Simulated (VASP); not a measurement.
Write the native input for VASP 6.6.1 that does the following.

* Task: single point
* Functional: LDA
* Potentials or basis: VASP PAW LDA potentials, release 64 (C)
* Cutoff: 520 eV
* k mesh: 18 × 18 × 1
* Occupations: gaussian, width 0.03 eV
* Spin: no spin polarisation
* Dipole correction: yes
* Further INCAR settings: ALGO = Normal; EDIFF = 1e-06; NBANDS = 11; NELMDL = -8

The structure of C lies in POSCAR:

```
C
1.0
    2.4444568919      0.0000000000      0.0000000000
   -1.2222284459      2.1169617668      0.0000000000
    0.0000000000      0.0000000000     23.8000000000
C
2
Direct
    0.3333333333      0.6666666667      0.2941176471
    0.6666666667      0.3333333333      0.2941176471
```

These files were run (other wordings do the same):

INCAR

```
SYSTEM = C
ALGO = Normal
DIPOL = 0.5 0.5 0.294
EDIFF = 1E-6
ENCUT = 520
GGA_COMPAT = .False.
IDIPOL = 3
ISIF = 2
ISMEAR = 0
LASPH = .True.
LCHARG = .False.
LDIPOL = .True.
LREAL = .False.
LWAVE = .False.
NBANDS = 11
NELM = 120
NELMDL = -8
PREC = Accurate
SIGMA = 0.03
```

KPOINTS

```
k-points
0
Gamma
  18 18 1
  0 0 0
```

Potentials or basis: VASP PAW LDA potentials, release 64 (C).

Launch:

```bash
$ cat potpaw_LDA.64/C/POTCAR > POTCAR
$ mpirun -np 1 vasp_std > vasp.out
```

Results of the run:

```yaml
Band_gap_on_the_k_mesh: zero (filled and empty bands touch)
```

Wall time 67 s on 1 thread of Intel(R) Xeon(R) Processor (Emerald Rapids), with other jobs on the host, peak memory 0.2 GiB.
